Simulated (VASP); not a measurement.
Wanted: the native input for a VASP 6.6.1 run.

| Quantity | Value |
| --- | --- |
| Task | single point |
| Functional | LDA |
| Potentials or basis | VASP PAW LDA potentials, release 64 (Rb_sv, Cl) |
| Cutoff | 500 eV |
| k mesh | 6 × 6 × 6 |
| Occupations | gaussian, width 0.01 eV |
| Spin | no spin polarisation |
| Dipole correction | no |
| Further INCAR settings | ALGO = Normal; EDIFF = 1e-06; NBANDS = 15 |

The structure of RbCl lies in POSCAR:

```
RbCl
1.0
    0.0000000000      3.1885419031      3.1885419031
    3.1885419031      0.0000000000      3.1885419031
    3.1885419031      3.1885419031      0.0000000000
Rb Cl
1 1
Direct
    0.0015681149      0.0015681149      0.0015681149
    0.5000000000      0.5000000000      0.5000000000
```

This cell differs from its parent crystal: atom 1 moved by [0.01, 0.01, 0.01] A.

These files were run (other wordings do the same):

INCAR

```
SYSTEM = RbCl
  PREC = Accurate
  ENCUT = 500
  EDIFF = 1E-6
  ISMEAR = 0
  SIGMA = 0.01
  LREAL = .False.
  LASPH = .True.
  NELM = 120
  ALGO = Normal
  ISIF = 2
  LWAVE = .False.
  LCHARG = .False.
  GGA = CA
  NBANDS = 15
  GGA_COMPAT = .False.
```

KPOINTS

```
regular mesh
0
Gamma
  6 6 6
  0 0 0
```

Potentials or basis: VASP PAW LDA potentials, release 64 (Rb_sv, Cl).

Run with:

```sh
$ cat potpaw_LDA.64/Rb_sv/POTCAR potpaw_LDA.64/Cl/POTCAR > POTCAR
$ mpirun -np 1 vasp_std > vasp.out
```

Results of the run:

- Pressure: 0.0 GPa
- Largest force: 0.028 eV/Å
- Band gap on the k mesh: 4.86 eV, direct

Caveat: the cell differs from its parent crystal (atom 1 moved by [0.01, 0.01, 0.01] A).

Wall time 36 s on 1 thread of Intel(R) Xeon(R) Platinum 8375C CPU @ 2.90GHz (Ice Lake), on a shared host, peak memory 0.18 GiB.
